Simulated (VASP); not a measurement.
# BN (P6_3mc) in VASP: relaxation of cell and atoms with PBEsol

Aim: the relaxation of cell and atoms of BN with PBEsol.

Everything below comes from runs of VASP 6.6.1. Logs are shortened: lines on timing, memory, paths and dates and some standing lists are left out, and cuts for length are marked.

**1. The cell of the first run**

The structure is hexagonal, space group P6_3mc (No. 186). The conventional cell has a = 2.550 Å, b = 2.550 Å, c = 4.210 Å, α = 90.00°, β = 90.00°, γ = 120.00°. B (site symmetry 3m) has 4 N at 1.56 to 1.57 Å within 2.1 Å. Within 2.1 Å of N (site symmetry 3m) lie 4 B at 1.56 to 1.57 Å.

**2. Relaxation of cell and atoms, PBEsol**

INCAR

```
SYSTEM = BN
PREC = Accurate ; ENCUT = 600
EDIFF = 1E-7 ; ISMEAR = 0
SIGMA = 0.02 ; LREAL = .FALSE.
LASPH = .TRUE. ; NELM = 120
ALGO = Normal ; ISIF = 3
LWAVE = .FALSE. ; LCHARG = .FALSE.
GGA = PS ; IBRION = 2
NSW = 100 ; EDIFFG = -0.002
GGA_COMPAT = .FALSE. ; NELMIN = 4
```

KPOINTS

```
regular mesh
0
G
  12 12 6
  0 0 0
```

POSCAR

```
BN
1.0
    2.5500000000      0.0000000000      0.0000000000
   -1.2750000000      2.2083647797      0.0000000000
    0.0000000000      0.0000000000      4.2100000000
B N
2 2
Direct
    0.3333333333      0.6666666667      0.0000000000
    0.6666666667      0.3333333333      0.5000000000
    0.3333333333      0.6666666667      0.3740000000
    0.6666666667      0.3333333333      0.8740000000
```

Potentials or basis: VASP PAW PBE potentials, release 64 (B, N).

Started as:

```bash
$ cat potpaw_PBE.64/B/POTCAR potpaw_PBE.64/N/POTCAR > POTCAR
$ mpirun -np 1 vasp_std > vasp.out
```

OUTCAR:

```text
SYSTEM = BN
   PREC = Accurate
   ENCUT = 600
   EDIFF = 1E-7
   ISMEAR = 0
   LREAL = .FALSE.
   LASPH = .TRUE.
   NELM = 120
   ISIF = 3
   GGA = PS
   IBRION = 2
   NSW = 100
   EDIFFG = -0.002
   NELMIN = 4

 ion  position               nearest neighbor table
   1  0.333  0.667  0.000-   4 1.56   4 1.56   4 1.56   3 1.57
   2  0.667  0.333  0.500-   3 1.56   3 1.56   3 1.56   4 1.57
   3  0.333  0.667  0.374-   2 1.56   2 1.56   2 1.56   1 1.57
   4  0.667  0.333  0.874-   1 1.56   1 1.56   1 1.56   2 1.57

  LATTYP: Found a hexagonal cell.
 ALAT       =     2.5500000000
 C/A-ratio  =     1.6509803922

  Lattice vectors:

 A1 = (   2.5500000000,   0.0000000000,   0.0000000000)
 A2 = (  -1.2750000000,   2.2083647797,   0.0000000000)
 A3 = (   0.0000000000,   0.0000000000,   4.2100000000)

Analysis of symmetry for initial positions (statically):
=====================================================================
 Subroutine PRICEL returns:
 Original cell was already a primitive cell.

 Routine SETGRP: Setting up the symmetry group for a
 hexagonal supercell.

 Subroutine GETGRP returns: Found 12 space group operations
 (whereof  6 operations were pure point group operations)
 out of a pool of 24 trial point group operations.

The static configuration has the point symmetry C_3v.
 The point group associated with its full space group is C_6v.

Analysis of symmetry for dynamics (positions and initial velocities):
=====================================================================
 Subroutine PRICEL returns:
 Original cell was already a primitive cell.

 Routine SETGRP: Setting up the symmetry group for a
 hexagonal supercell.

 Subroutine GETGRP returns: Found 12 space group operations
 (whereof  6 operations were pure point group operations)
 out of a pool of 24 trial point group operations.

The dynamic configuration has the point symmetry C_3v.
 The point group associated with its full space group is C_6v.

 Subroutine INISYM returns: Found 12 space group operations
 (whereof  6 operations are pure point group operations),
 and found     1 'primitive' translations

----------------------------------------------------------------------------------------

                                     Primitive cell

  volume of cell :      23.7079

  direct lattice vectors                    reciprocal lattice vectors
     2.550000000  0.000000000  0.000000000     0.392156863  0.226411870  0.000000000
    -1.275000000  2.208364780  0.000000000     0.000000000  0.452823741  0.000000000
     0.000000000  0.000000000  4.210000000     0.000000000  0.000000000  0.237529691

  length of vectors
     2.550000000  2.550000000  4.210000000     0.452823741  0.452823741  0.237529691

  position of ions in fractional coordinates (direct lattice)
     0.333333333  0.666666667  0.000000000
     0.666666667  0.333333333  0.500000000
     0.333333333  0.666666667  0.374000000
     0.666666667  0.333333333  0.874000000

  ion indices of the primitive-cell ions
   primitive index   ion index
                 1           1
                 2           2
                 3           3
                 4           4

----------------------------------------------------------------------------------------

 KPOINTS: regular mesh

Automatic generation of k-mesh.
 Grid dimensions read from file:
 generate k-points for:   12   12    6

 Generating k-lattice:

  Cartesian coordinates                     Fractional coordinates (reciprocal lattice)
     0.032679739  0.018867656  0.000000000     0.083333333  0.000000000  0.000000000
     0.000000000  0.037735312  0.000000000     0.000000000  0.083333333  0.000000000
     0.000000000  0.000000000  0.039588282     0.000000000  0.000000000  0.166666667

  Length of vectors
     0.037735312  0.037735312  0.039588282

  Shift w.r.t. Gamma in fractional coordinates (k-lattice)
     0.000000000  0.000000000  0.000000000

 Subroutine IBZKPT returns following result:
 ===========================================

 Found     76 irreducible k-points:

 Following reciprocal coordinates:
            Coordinates               Weight
  0.000000  0.000000  0.000000      1.000000
  0.083333  0.000000  0.000000      6.000000
  0.166667  0.000000  0.000000      6.000000
  0.250000  0.000000  0.000000      6.000000
  0.333333  0.000000  0.000000      6.000000
  0.416667  0.000000  0.000000      6.000000
[... 16 lines left out ...]
  0.250000  0.000000  0.166667     12.000000
  0.333333  0.000000  0.166667     12.000000
 [... further k-points ...]
   k-points           NKPTS =     76   k-points in BZ     NKDIM =     76   number of bands    NBANDS=     12
   number of dos      NEDOS =    301   number of ions     NIONS =      4
   total plane-waves  NPLWV =  14400
   dimension x,y,z NGX =    20 NGY =   20 NGZ =   36
   dimension x,y,z NGXF=    40 NGYF=   40 NGZF=   72
   ions per type =               2   2
   NGX,Y,Z   is equivalent  to a cutoff of  13.04, 13.04, 14.22 a.u.
   NGXF,Y,Z  is equivalent  to a cutoff of  26.08, 26.08, 28.43 a.u.
 SYSTEM =  BN
   PREC   = accura    normal or accurate (medium, high low for compatibility)
   ISTART =      0    job   : 0-new  1-cont  2-samecut
   ICHARG =      2    charge: 1-file 2-atom 10-const
   ISPIN  =      1    spin polarized calculation?
   LNONCOLLINEAR =      F non collinear calculations
   LSORBIT =      F    spin-orbit coupling
   LASPH  =      T    aspherical Exc in radial PAW
   ENCUT  =  600.0 eV  44.10 Ry    6.64 a.u.   5.09  5.09  8.41*2*pi/ulx,y,z
   NELM   =    120;   NELMIN=  4; NELMDL= -5     # of ELM steps
   EDIFF  = 0.1E-06   stopping-criterion for ELM
   LREAL  =      F    real-space projection
   EDIFFG = -.2E-02   stopping-criterion for IOM
   NSW    =    100    number of steps for IOM
   IBRION =      2    ionic relax: 0-MD 1-quasi-New 2-CG
   NFREE  =      1    steps in history (QN), initial steepest desc. (CG)
   ISIF   =      3    stress and relaxation
   ISYM   =      2    0-nonsym 1-usesym 2-fastsym
   POTIM  = 0.5000    time-step for ionic-motion
   TEBEG  =    0.0;   TEEND  =   0.0 temperature during run
   PSTRESS=    0.0 pullay stress
   NELECT =      16.0000    total number of electrons
   NUPDOWN=      -1.0000    fix difference up-down
   EMIN   =  10.00;   EMAX   =-10.00  energy-range for DOS
   EFERMI =   0.00;   METHOD = LEGACY
   ISMEAR =     0;   SIGMA  =   0.02  broadening in eV -4-tet -1-fermi 0-gaus
   EFERMI_NEDOS =   21; number of points for ismear=-14 and -15
   IALGO  =     38    algorithm
   IMIX   =      4    mixing-type and parameters
     AMIX     =   0.40;   BMIX     =  1.00
     AMIX_MAG =   1.60;   BMIX_MAG =  1.00
  volume/ion in A,a.u.               =       5.93        40.00
  Fermi-wavevector in a.u.,A,eV,Ry     =   1.435987  2.713622 28.056005  2.062058
  Thomas-Fermi vector in A             =   2.555225
   LORBIT       =      0    0 simple, 1 ext, 2 COOP (PROOUT), +10 PAW based schemes
   GGA     = PS    functional components
   LHFCALC =     F    Hartree Fock is set to
   AEXX    =    0.0000 exact exchange contribution
   IVDW    =     0    specifies the selected vdW correction
   LEPSILON=     F    determine dielectric tensor
   LRPA    =     F    only Hartree local field effects (RPA)
 conjugate gradient relaxation of ions
 non-spin polarized calculation
 Gauss-broadening in eV      SIGMA  =   0.02
  energy-cutoff  :      600.00
  volume of cell :       23.71
 maximum number of plane-waves:       805
   NGX = 11   NGY = 11   NGZ = 17

--------------------------------------- Ionic step        1  -------------------------------------------

 number of electron      16.0000003 magnetization

 Free energy of the ion-electron system (eV)
  ---------------------------------------------------
  ext. energy  EPLUGINS =         0.00000000
  ---------------------------------------------------
  free energy    TOTEN  =       -36.63208130 eV

  energy without entropy =      -36.63208130  energy(sigma->0) =      -36.63208130

------------------------ aborting loop because EDIFF is reached ----------------------------------------

  FORCE on cell =-STRESS in cart. coord.  units (eV):
  Direction    XX          YY          ZZ          XY          YZ          ZX
  --------------------------------------------------------------------------------------
  -------------------------------------------------------------------------------------
  Total       -0.5365926     -0.5365926     -0.2639792      0.0000000      0.0000000      0.0000000
  in kB      -36.2628687    -36.2628687    -17.8396843      0.0000000      0.0000000      0.0000000
  external PRESSURE =     -30.1218072 kB  Pullay stress =       0.0000000 kB
[... 137 lines left out ...]
  energy  without entropy=      -36.6341095044  energy(sigma->0) =      -36.63410950

--------------------------------------- Ionic step        5  -------------------------------------------

 number of electron      16.0000003 magnetization

 Free energy of the ion-electron system (eV)
  ---------------------------------------------------
  ext. energy  EPLUGINS =         0.00000000
  ---------------------------------------------------
  free energy    TOTEN  =       -36.63411723 eV

  energy without entropy =      -36.63411723  energy(sigma->0) =      -36.63411723

 E-fermi :   7.7306     XC(G=0): -13.0289

 val. band max:        7.5798250408   @ k =   0.0000   0.0000   0.0000
 cond. band min:      12.5257395491   @ k =   0.3333   0.3333   0.0000
 fundamental gap:      4.9459145083
 Fermi energy:         7.7305999615

 k-point     1 :       0.0000    0.0000    0.0000
  band No.  band energies     occupation
      1     -12.9058      2.00000
      2      -8.6804      2.00000
      3      -3.4797      2.00000
      4       5.4325      2.00000
      5       5.4325      2.00000
      6       7.2964      2.00000
      7       7.5798      2.00000
      8       7.5798      2.00000
      9      15.9038      0.00000
     10      15.9038      0.00000
     11      16.1489      0.00000
     12      17.1124      0.00000
[... 331 lines left out ...]
 k-point    24 :       0.3333    0.0000    0.1667
  band No.  band energies     occupation
      1     -10.4332      2.00000
      2      -7.6218      2.00000
      3      -1.3393      2.00000
      4       0.1240      2.00000
      5       1.5588      2.00000
      6       3.2308      2.00000
      7       5.0459      2.00000
      8       5.6549      2.00000
      9      14.3334      0.00000
     10      15.7974      0.00000
     11      18.4598      0.00000
     12      18.5482      0.00000

 [... further k-points ...]

------------------------ aborting loop because EDIFF is reached ----------------------------------------

  FORCE on cell =-STRESS in cart. coord.  units (eV):
  Direction    XX          YY          ZZ          XY          YZ          ZX
  --------------------------------------------------------------------------------------
  -------------------------------------------------------------------------------------
  Total       -0.0010276     -0.0010276      0.0063918      0.0000000      0.0000000      0.0000000
  in kB       -0.0699993     -0.0699993      0.4353878      0.0000000      0.0000000      0.0000000
  external PRESSURE =       0.0984631 kB  Pullay stress =       0.0000000 kB
[... 19 lines left out ...]
  FREE ENERGIE OF THE ION-ELECTRON SYSTEM (eV)
  ---------------------------------------------------
  free  energy   TOTEN  =       -36.6341172320 eV

  energy  without entropy=      -36.6341172320  energy(sigma->0) =      -36.63411723

 reached required accuracy - stopping structural energy minimisation
```

Run time: 50 s. Hardware: 1 thread of Intel Xeon 8481C, shared host; peak memory 0.15 GiB.

What came out:

```
Free energy                           : -36.6341 eV
Relaxed volume                        : 5.88 Å³/atom
Relaxed cell                          : a = 2.542 Å, b = 2.542 Å, c = 4.204 Å, α = 90.00°, β = 90.00°, γ = 120.00°
Space group after relaxing (to 0.1 Å) : P6_3mc (No. 186)
Energy gained by relaxing             : 0.5 meV/atom
Ionic steps                           : 5
Pressure after relaxing               : 0.0 GPa
Band gap on the k mesh                : 4.95 eV (least direct gap 8.22 eV)
```

The path:
```
step  energy change (eV)  largest force (eV/Å)  pressure (GPa)  volume (Å³)
   1              0.0000                0.0531           -3.01        23.71
   2              0.0003                0.0871            3.31        23.33
   3             -0.0020                0.0134           -0.02        23.52
   4             -0.0020                0.0126            0.04        23.52
   5             -0.0020                0.0008            0.01        23.52
```

Final structure:
```yaml
crystal:
  lattice:
    - [2.54173, 0.00000, 0.00000]
    - [-1.27087, 2.20121, 0.00000]
    - [0.00000, 0.00000, 4.20406]
  atoms:
    - { symbol: B, position: [0.33333, 0.66667, 0.99978] }
    - { symbol: B, position: [0.66667, 0.33333, 0.49978] }
    - { symbol: N, position: [0.33333, 0.66667, 0.37422] }
    - { symbol: N, position: [0.66667, 0.33333, 0.87422] }
```

Levels at points of the mesh, in eV from the valence-band top:
```csv
k point,band 5,band 6,band 7,band 8,band 9,band 10,band 11,band 12
"(0.00, 0.00, 0.00)",-2.15,-0.28,0.00,0.00,8.32,8.32,8.57,9.53
"(0.50, 0.00, 0.00)",-6.99,-5.05,-4.51,-2.13,6.57,7.82,10.54,11.42
"(0.00, 0.00, 0.50)",-1.19,-1.19,-1.19,-1.19,9.47,9.47,9.89,9.89
"(0.50, 0.00, 0.50)",-3.81,-3.81,-3.61,-3.61,6.46,6.46,9.97,9.97
```

Caveat: the PAW data sets were made with another functional, which shifts forces and pressure a little. A k mesh can miss the band edges.
